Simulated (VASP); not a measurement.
# SmH3 (P4/mmm) in VASP: further runs

SmH3 is run at these levels: PBE; tasks: single point, relaxation of cell and atoms.

Program: VASP 6.6.1. These are calculated values, not measurements. Logs are shortened: lines on timing, memory, paths and dates and some standing lists are left out, and cuts for length are marked.

**1. The cell of the first run**

The structure is tetragonal, space group P4/mmm (No. 123). The conventional cell has a = 4.208 Å, b = 4.208 Å, c = 2.957 Å, α = 90.00°, β = 90.00°, γ = 90.00°. Sm (site symmetry 4/mmm) has 12 H at 2.57 to 2.98 Å and 2 Sm at 2.96 Å within 3.4 Å. H (site symmetry 4/mmm) has 10 H at 2.57 to 2.96 Å and 4 Sm at 2.98 Å within 3.4 Å. H (site symmetry mmm) has 4 Sm at 2.57 Å and 10 H at 2.57 to 2.98 Å within 3.4 Å.

The cell was generated, and may not be a known phase.

**2. Single point, PBE**

INCAR

```
PREC = Accurate
ENCUT = 500
EDIFF = 1E-6
ISMEAR = 0
SIGMA = 0.1
LREAL = F
LASPH = T
NELM = 200
ALGO = Normal
ISIF = 2
LWAVE = F
LCHARG = F
GGA = PE
NBANDS = 15
GGA_COMPAT = F
LMAXMIX = 6
```

KPOINTS

```
Automatic mesh
0
Gamma
  4 4 6
```

POSCAR

```
SmH3
1.0
    4.2077903500      0.0000000000      0.0000000000
    0.0000000000      4.2077903500      0.0000000000
    0.0000000000      0.0000000000      2.9571654100
Sm H
1 3
Direct
    0.0000000000      0.0000000000      0.0000000000
    0.5000000000      0.5000000000      0.0000000000
    0.5000000000      0.0000000000      0.5000000000
    0.0000000000      0.5000000000      0.5000000000
```

Potentials or basis: VASP PAW PBE potentials, release 64 (Sm_3, H), 4f in core.

Command:

```
cat potpaw_PBE.64/Sm_3/POTCAR potpaw_PBE.64/H/POTCAR > POTCAR
mpirun -np 1 vasp_std > vasp.out
```

OUTCAR:

```text
PREC = Accurate
   ENCUT = 500
   EDIFF = 1E-6
   ISMEAR = 0
   LREAL = F
   LASPH = T
   NELM = 200
   ISIF = 2
   GGA = PE

 ion  position               nearest neighbor table
   1  0.000  0.000  0.000-
   2  0.500  0.500  0.000-
   3  0.500  0.000  0.500-
   4  0.000  0.500  0.500-

  LATTYP: Found a simple tetragonal cell.
 ALAT       =     4.2077903500
 C/A-ratio  =     0.7027834478

  Lattice vectors:

 A1 = (   4.2077903500,   0.0000000000,   0.0000000000)
 A2 = (   0.0000000000,   4.2077903500,   0.0000000000)
 A3 = (   0.0000000000,   0.0000000000,   2.9571654100)

Analysis of symmetry for initial positions (statically):
=====================================================================
 Subroutine PRICEL returns:
 Original cell was already a primitive cell.

 Routine SETGRP: Setting up the symmetry group for a
 simple tetragonal supercell.

 Subroutine GETGRP returns: Found 16 space group operations
 (whereof 16 operations were pure point group operations)
 out of a pool of 16 trial point group operations.

The static configuration has the point symmetry D_4h.

Analysis of symmetry for dynamics (positions and initial velocities):
=====================================================================
 Subroutine PRICEL returns:
 Original cell was already a primitive cell.

 Routine SETGRP: Setting up the symmetry group for a
 simple tetragonal supercell.

 Subroutine GETGRP returns: Found 16 space group operations
 (whereof 16 operations were pure point group operations)
 out of a pool of 16 trial point group operations.

The dynamic configuration has the point symmetry D_4h.

 Subroutine INISYM returns: Found 16 space group operations
 (whereof 16 operations are pure point group operations),
 and found     1 'primitive' translations

----------------------------------------------------------------------------------------

                                     Primitive cell

  volume of cell :      52.3581

  direct lattice vectors                    reciprocal lattice vectors
     4.207790350  0.000000000  0.000000000     0.237654426  0.000000000  0.000000000
     0.000000000  4.207790350  0.000000000     0.000000000  0.237654426  0.000000000
     0.000000000  0.000000000  2.957165410     0.000000000  0.000000000  0.338161672

  length of vectors
     4.207790350  4.207790350  2.957165410     0.237654426  0.237654426  0.338161672

  position of ions in fractional coordinates (direct lattice)
     0.000000000  0.000000000  0.000000000
     0.500000000  0.500000000  0.000000000
     0.500000000  0.000000000  0.500000000
     0.000000000  0.500000000  0.500000000

  ion indices of the primitive-cell ions
   primitive index   ion index
                 1           1
                 2           2
                 3           3
                 4           4

----------------------------------------------------------------------------------------

 KPOINTS: Automatic mesh

Automatic generation of k-mesh.
 Grid dimensions read from file:
 generate k-points for:    4    4    6

 Generating k-lattice:

  Cartesian coordinates                     Fractional coordinates (reciprocal lattice)
     0.059413606  0.000000000  0.000000000     0.250000000  0.000000000  0.000000000
     0.000000000  0.059413606  0.000000000     0.000000000  0.250000000  0.000000000
     0.000000000  0.000000000  0.056360279     0.000000000  0.000000000  0.166666667

  Length of vectors
     0.059413606  0.059413606  0.056360279

  Shift w.r.t. Gamma in fractional coordinates (k-lattice)
     0.000000000  0.000000000  0.000000000

 Subroutine IBZKPT returns following result:
 ===========================================

 Found     24 irreducible k-points:

 Following reciprocal coordinates:
            Coordinates               Weight
  0.000000  0.000000  0.000000      1.000000
  0.250000  0.000000  0.000000      4.000000
  0.500000  0.000000  0.000000      2.000000
  0.250000  0.250000  0.000000      4.000000
  0.500000  0.250000  0.000000      4.000000
  0.500000  0.500000  0.000000      1.000000
[... 16 lines left out ...]
  0.500000  0.250000  0.500000      4.000000
  0.500000  0.500000  0.500000      1.000000
   k-points           NKPTS =     24   k-points in BZ     NKDIM =     24   number of bands    NBANDS=     15
   number of dos      NEDOS =    301   number of ions     NIONS =      4
   total plane-waves  NPLWV =  24576
   dimension x,y,z NGX =    32 NGY =   32 NGZ =   24
   dimension x,y,z NGXF=    64 NGYF=   64 NGZF=   48
   ions per type =               1   3
   NGX,Y,Z   is equivalent  to a cutoff of  12.64, 12.64, 13.49 a.u.
   NGXF,Y,Z  is equivalent  to a cutoff of  25.29, 25.29, 26.98 a.u.
 SYSTEM =  unknown system
   PREC   = accura    normal or accurate (medium, high low for compatibility)
   ISTART =      0    job   : 0-new  1-cont  2-samecut
   ICHARG =      2    charge: 1-file 2-atom 10-const
   ISPIN  =      1    spin polarized calculation?
   LNONCOLLINEAR =      F non collinear calculations
   LSORBIT =      F    spin-orbit coupling
   LASPH  =      T    aspherical Exc in radial PAW
   ENCUT  =  500.0 eV  36.75 Ry    6.06 a.u.   7.67  7.67  5.39*2*pi/ulx,y,z
   NELM   =    200;   NELMIN=  2; NELMDL= -5     # of ELM steps
   EDIFF  = 0.1E-05   stopping-criterion for ELM
   LREAL  =      F    real-space projection
   EDIFFG = 0.1E-04   stopping-criterion for IOM
   NSW    =      0    number of steps for IOM
   IBRION =     -1    ionic relax: 0-MD 1-quasi-New 2-CG
   NFREE  =      0    steps in history (QN), initial steepest desc. (CG)
   ISIF   =      2    stress and relaxation
   ISYM   =      2    0-nonsym 1-usesym 2-fastsym
   POTIM  = 0.5000    time-step for ionic-motion
   TEBEG  =    0.0;   TEEND  =   0.0 temperature during run
   PSTRESS=    0.0 pullay stress
   NELECT =      14.0000    total number of electrons
   NUPDOWN=      -1.0000    fix difference up-down
   EMIN   =  10.00;   EMAX   =-10.00  energy-range for DOS
   EFERMI =   0.00;   METHOD = LEGACY
   ISMEAR =     0;   SIGMA  =   0.10  broadening in eV -4-tet -1-fermi 0-gaus
   EFERMI_NEDOS =   21; number of points for ismear=-14 and -15
   IALGO  =     38    algorithm
   IMIX   =      4    mixing-type and parameters
     AMIX     =   0.40;   BMIX     =  1.00
     AMIX_MAG =   1.60;   BMIX_MAG =  1.00
  volume/ion in A,a.u.               =      13.09        88.33
  Fermi-wavevector in a.u.,A,eV,Ry     =   1.054685  1.993066 15.134592  1.112361
  Thomas-Fermi vector in A             =   2.189855
   LORBIT       =      0    0 simple, 1 ext, 2 COOP (PROOUT), +10 PAW based schemes
   GGA     = PE    functional components
   LHFCALC =     F    Hartree Fock is set to
   AEXX    =    0.0000 exact exchange contribution
   IVDW    =     0    specifies the selected vdW correction
   LEPSILON=     F    determine dielectric tensor
   LRPA    =     F    only Hartree local field effects (RPA)
 non-spin polarized calculation
 Gauss-broadening in eV      SIGMA  =   0.10
  energy-cutoff  :      500.00
  volume of cell :       52.36
 maximum number of plane-waves:      1347
 NGX is ok and might be reduce to    32
   NGX = 15   NGY = 15   NGZ = 11

 number of electron      13.9999999 magnetization

 Free energy of the ion-electron system (eV)
  ---------------------------------------------------
  ext. energy  EPLUGINS =         0.00000000
  ---------------------------------------------------
  free energy    TOTEN  =       -14.11206797 eV

  energy without entropy =      -14.10548237  energy(sigma->0) =      -14.10877517

 E-fermi :   0.6652     XC(G=0):  -9.0795

 val. band max:        0.6069863742   @ k =   0.2500   0.0000   0.1667
 cond. band min:       0.7055301311   @ k =   0.2500   0.2500   0.0000
 fundamental gap:      0.0985437569
 Fermi energy:         0.6651654255

 k-point     1 :       0.0000    0.0000    0.0000
  band No.  band energies     occupation
      1     -40.8192      2.00000
      2     -20.0211      2.00000
      3     -20.0211      2.00000
      4     -19.0593      2.00000
      5      -5.3504      2.00000
      6      -2.5795      2.00000
      7      -0.5369      2.00000
      8       2.9428      0.00000
      9       3.9556      0.00000
     10       6.6853      0.00000
     11       6.6853      0.00000
     12       6.7880      0.00000
     13       6.7880      0.00000
     14       8.1422      0.00000
     15      11.8520      0.00000

 k-point     2 :       0.2500    0.0000    0.0000
  band No.  band energies     occupation
      1     -40.8169      2.00000
      2     -20.0924      2.00000
      3     -20.0164      2.00000
      4     -19.0567      2.00000
      5      -4.7574      2.00000
      6      -2.5152      2.00000
      7      -0.4608      2.00000
      8       2.0399      0.00000
      9       3.0784      0.00000
     10       5.6367      0.00000
     11       6.4428      0.00000
     12       6.8120      0.00000
     13       8.1375      0.00000
     14       8.9681      0.00000
     15      12.1241      0.00000

 k-point     3 :       0.5000    0.0000    0.0000
  band No.  band energies     occupation
      1     -40.8147      2.00000
      2     -20.1621      2.00000
      3     -20.0117      2.00000
      4     -19.0540      2.00000
      5      -3.6966      2.00000
      6      -3.0754      2.00000
      7      -0.0695      2.00000
      8       1.3425      0.00000
      9       2.5268      0.00000
     10       4.5404      0.00000
     11       6.1446      0.00000
     12       6.8363      0.00000
     13       9.3900      0.00000
     14       9.6222      0.00000
     15      12.0886      0.00000

 k-point     4 :       0.2500    0.2500    0.0000
  band No.  band energies     occupation
      1     -40.8147      2.00000
      2     -20.0879      2.00000
      3     -20.0847      2.00000
      4     -19.0540      2.00000
      5      -4.1689      2.00000
      6      -2.2265      2.00000
      7      -0.7263      2.00000
      8       0.7055      0.56811
      9       4.3089      0.00000
     10       5.4799      0.00000
     11       6.4601      0.00000
     12       6.4991      0.00000
     13       6.5471      0.00000
     14       9.7316      0.00000
     15      13.1037      0.00000
[... 307 lines left out ...]
 k-point    22 :       0.2500    0.2500    0.5000
  band No.  band energies     occupation
      1     -40.5163      2.00000
      2     -21.4073      2.00000
      3     -19.7500      2.00000
      4     -19.7482      2.00000
      5      -2.5131      2.00000
      6      -1.9764      2.00000
      7      -0.2494      2.00000
      8       3.1980      0.00000
      9       3.4024      0.00000
     10       3.8466      0.00000
     11       4.2502      0.00000
     12       6.1251      0.00000
     13       8.1817      0.00000
     14      10.0372      0.00000
     15      11.7629      0.00000

 k-point    23 :       0.5000    0.2500    0.5000
  band No.  band energies     occupation
      1     -40.5145      2.00000
      2     -21.3961      2.00000
      3     -19.7948      2.00000
      4     -19.7446      2.00000
      5      -2.9709      2.00000
      6      -2.1434      2.00000
      7      -0.0266      2.00000
      8       3.3303      0.00000
      9       3.6623      0.00000
     10       4.9422      0.00000
     11       6.1356      0.00000
     12       6.5620      0.00000
     13       7.1817      0.00000
     14       8.4446      0.00000
     15       9.9794      0.00000

 k-point    24 :       0.5000    0.5000    0.5000
  band No.  band energies     occupation
      1     -40.5127      2.00000
      2     -21.3851      2.00000
      3     -19.7894      2.00000
      4     -19.7894      2.00000
      5      -2.8612      2.00000
      6      -2.8612      2.00000
      7      -0.3058      2.00000
      8       5.6348      0.00000
      9       6.1492      0.00000
     10       6.5271      0.00000
     11       6.5950      0.00000
     12       6.5950      0.00000
     13       6.6851      0.00000
     14       6.6851      0.00000
     15       6.9590      0.00000

------------------------ aborting loop because EDIFF is reached ----------------------------------------

  FORCE on cell =-STRESS in cart. coord.  units (eV):
  Direction    XX          YY          ZZ          XY          YZ          ZX
  --------------------------------------------------------------------------------------
  -------------------------------------------------------------------------------------
  Total       -7.2593303     -7.2593303      5.5693830      0.0000000     -0.0000000      0.0000000
  in kB     -222.1382456   -222.1382456    170.4252195      0.0000000     -0.0000000      0.0000000
  external PRESSURE =     -91.2837572 kB  Pullay stress =       0.0000000 kB

 VOLUME and BASIS-vectors are now :
 -----------------------------------------------------------------------------
  energy-cutoff  :      500.00
  volume of cell :       52.36
      direct lattice vectors                 reciprocal lattice vectors
     4.207790350  0.000000000  0.000000000     0.237654426  0.000000000  0.000000000
     0.000000000  4.207790350  0.000000000     0.000000000  0.237654426  0.000000000
     0.000000000  0.000000000  2.957165410     0.000000000  0.000000000  0.338161672

 POSITION                                       TOTAL-FORCE (eV/Angst)
 -----------------------------------------------------------------------------------
      0.00000      0.00000      0.00000         0.000000      0.000000      0.000000
      2.10390      2.10390      0.00000         0.000000      0.000000      0.000000
      2.10390      0.00000      1.47858         0.000000      0.000000      0.000000
      0.00000      2.10390      1.47858         0.000000      0.000000      0.000000
 -----------------------------------------------------------------------------------
    total drift:                                0.000000      0.000000     -0.000000

  FREE ENERGIE OF THE ION-ELECTRON SYSTEM (eV)
  ---------------------------------------------------
  free  energy   TOTEN  =       -14.1120679725 eV

  energy  without entropy=      -14.1054823689  energy(sigma->0) =      -14.10877517
```

Wall time 8.4 s (1 thread of AMD EPYC 9R45 (Zen 5), shared host); peak memory 0.14 GiB.

Results:

* Free energy: -14.1121 eV
* Pressure: -9.1 GPa
* Band gap on the k mesh: zero (bands 7 and 8 overlap by 1.49 eV)

Stress tensor (GPa, compression positive):
```
-22.21   0.00   0.00
  0.00 -22.21   0.00
  0.00   0.00  17.04
```

Levels at points of the mesh, in eV from the Fermi level:
| k point | band 3 | band 4 | band 5 | band 6 | band 7 | band 8 | band 9 | band 10 | band 11 | band 12 |
| --- | --- | --- | --- | --- | --- | --- | --- | --- | --- | --- |
| (0.00, 0.00, 0.00) | -20.69 | -19.72 | -6.02 | -3.24 | -1.20 | 2.28 | 3.29 | 6.02 | 6.02 | 6.12 |
| (0.50, 0.00, 0.00) | -20.68 | -19.72 | -4.36 | -3.74 | -0.73 | 0.68 | 1.86 | 3.88 | 5.48 | 6.17 |
| (0.50, 0.50, 0.00) | -20.81 | -19.71 | -2.80 | -2.47 | -2.47 | -1.16 | 3.80 | 4.47 | 5.03 | 5.57 |
| (0.00, 0.00, 0.50) | -20.37 | -20.37 | -2.41 | -1.71 | -0.44 | 0.31 | 0.31 | 1.82 | 4.45 | 5.58 |
| (0.50, 0.00, 0.50) | -20.47 | -20.36 | -3.74 | -1.39 | -0.36 | 0.49 | 1.55 | 3.51 | 5.41 | 5.86 |
| (0.50, 0.50, 0.50) | -20.45 | -20.45 | -3.53 | -3.53 | -0.97 | 4.97 | 5.48 | 5.86 | 5.93 | 5.93 |

Caveat: the k points lie up to 0.37 Å⁻¹ apart, too coarse for converged energies and pressures of a metal; spin-orbit coupling is left out, which moves the levels of the heavy elements; the 4f electrons are frozen in the core, so they carry no moment and show no levels. Spin polarisation is off, so any magnetic state and its effect on volume and gap are missing.

**3. Relaxation of cell and atoms, PBE**

INCAR

```
PREC = Accurate
ENCUT = 500
EDIFF = 1E-7
ISMEAR = 0
SIGMA = 0.1
LREAL = F
LASPH = T
NELM = 200
ALGO = Normal
ISIF = 3
LWAVE = F
LCHARG = F
GGA = PE
IBRION = 2
NSW = 90
EDIFFG = -0.04
GGA_COMPAT = F
NELMIN = 4
LMAXMIX = 6
```

KPOINTS is that of step 2.

POSCAR is that of step 2.

Potentials or basis: VASP PAW PBE potentials, release 64 (Sm_3, H), 4f in core.

Command:

```
cat potpaw_PBE.64/Sm_3/POTCAR potpaw_PBE.64/H/POTCAR > POTCAR
mpirun -np 1 vasp_std > vasp.out
```

It took 34 s on 1 thread of AMD EPYC 9R45 (Zen 5), shared host; peak memory 0.15 GiB.

It converged, with:

```
Free energy                           : -16.2648 eV
Relaxed volume                        : 9.89 Å³/atom
Relaxed cell                          : a = 3.410 Å, b = 3.410 Å, c = 3.403 Å, α = 90.00°, β = 90.00°, γ = 90.00°
Space group after relaxing (to 0.1 Å) : Pm-3m (No. 221)
Energy gained by relaxing             : 538.2 meV/atom
Ionic steps                           : 6
Pressure after relaxing               : 0.1 GPa
Band gap on the k mesh                : zero (bands 7 and 8 overlap by 0.11 eV)
```

Stress tensor (GPa, compression positive):
```
-0.02  0.00  0.00
 0.00 -0.02  0.00
 0.00  0.00  0.24
```

Step by step:
| step | energy change (eV) | largest force (eV/Å) | pressure (GPa) | volume (Å³) |
| --- | --- | --- | --- | --- |
| 1 | 0.0000 | 0.0000 | -9.14 | 52.36 |
| 2 | -1.3976 | 0.0000 | -7.96 | 46.52 |
| 3 | -2.1071 | 0.0000 | -2.48 | 41.00 |
| 4 | -2.1492 | 0.0000 | 1.42 | 38.91 |
| 5 | -2.1520 | 0.0000 | 0.61 | 39.30 |
| 6 | -2.1528 | 0.0000 | 0.07 | 39.56 |

Final structure:
```xyz
4
Lattice="3.4096 0.0000 0.0000 0.0000 3.4096 0.0000 0.0000 0.0000 3.4031" Properties=species:S:1:pos:R:3 pbc="T T T"
Sm    3.4096    0.0000    0.0000
H     1.7048    1.7048    3.4031
H     1.7048    0.0000    1.7016
H     3.4096    1.7048    1.7016
```

Levels at points of the mesh, in eV from the Fermi level:
```csv
k point,band 3,band 4,band 5,band 6,band 7,band 8,band 9,band 10,band 11
"(0.00, 0.00, 0.00)",-20.01,-20.01,-7.75,-2.87,-2.85,5.55,5.56,5.56,5.88
"(0.50, 0.00, 0.00)",-19.93,-19.93,-4.88,-4.12,0.04,0.15,2.44,2.45,5.88
"(0.50, 0.50, 0.00)",-20.78,-19.85,-5.13,-2.04,-2.04,-0.06,3.11,3.11,7.30
"(0.00, 0.00, 0.50)",-19.93,-19.93,-4.85,-4.12,0.05,0.12,2.42,2.42,5.88
"(0.50, 0.00, 0.50)",-20.78,-19.85,-5.15,-2.03,-2.01,-0.03,3.08,3.11,7.32
"(0.50, 0.50, 0.50)",-20.62,-20.62,-4.41,-4.41,-4.38,4.30,7.44,7.44,7.59
```

Caveat: the k points lie up to 0.46 Å⁻¹ apart in the final cell; the volume moved by over 15 % at a fixed basis, so the end points are rough; spin-orbit coupling is left out, which moves the levels of the heavy elements; the 4f electrons are frozen in the core, so they carry no moment and show no levels. Spin polarisation is off, so any magnetic state and its effect on volume and gap are missing.

The gap in the log of VASP goes by the Fermi energy; the results here count the filled bands.